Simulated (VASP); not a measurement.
Wanted: the native input for a VASP 6.6.1 run.

```
Task                   : single point
Functional             : LDA
Potentials or basis    : VASP PAW LDA potentials, release 64 (Ga_d, N)
Cutoff                 : 520 eV
k mesh                 : 12 × 12 × 1
Occupations            : gaussian, width 0.02 eV
Spin                   : no spin polarisation
Dipole correction      : yes
Further INCAR settings : ALGO = Normal; EDIFF = 1e-06; NBANDS = 16; NELMDL = -8
```

The structure of GaN lies in POSCAR:

```
GaN
1.0
    2.9170000000      0.0000000000      0.0000000000
   -1.4585000000      2.5261961029      0.0000000000
    0.0000000000      0.0000000000     28.0000000000
Ga N
1 1
Direct
    0.3333333333      0.6666666667      0.5153035714
    0.6666666667      0.3333333333      0.4846964286
```

The input as run:

INCAR

```
ALGO = Normal
DIPOL = 0.5 0.5 0.500
EDIFF = 1E-6
ENCUT = 520
GGA_COMPAT = F
IDIPOL = 3
ISIF = 2
ISMEAR = 0
LASPH = T
LCHARG = F
LDIPOL = T
LREAL = F
LWAVE = F
NBANDS = 16
NELM = 120
NELMDL = -8
PREC = Accurate
SIGMA = 0.02
```

KPOINTS

```
k-points
0
Gamma
  12 12 1
```

Potentials or basis: VASP PAW LDA potentials, release 64 (Ga_d, N).

The run is started by

```bash
$ cat potpaw_LDA.64/Ga_d/POTCAR potpaw_LDA.64/N/POTCAR > POTCAR
$ mpirun -np 1 vasp_std > vasp.out
```

It gave:

* Largest force: 3.583 eV/Å
* Band gap on the k mesh: zero (bands 9 and 10 overlap by 0.12 eV)

It took 2.1 min on 1 thread of Intel Xeon 8481C, with other jobs on the host, peak memory 0.29 GiB.
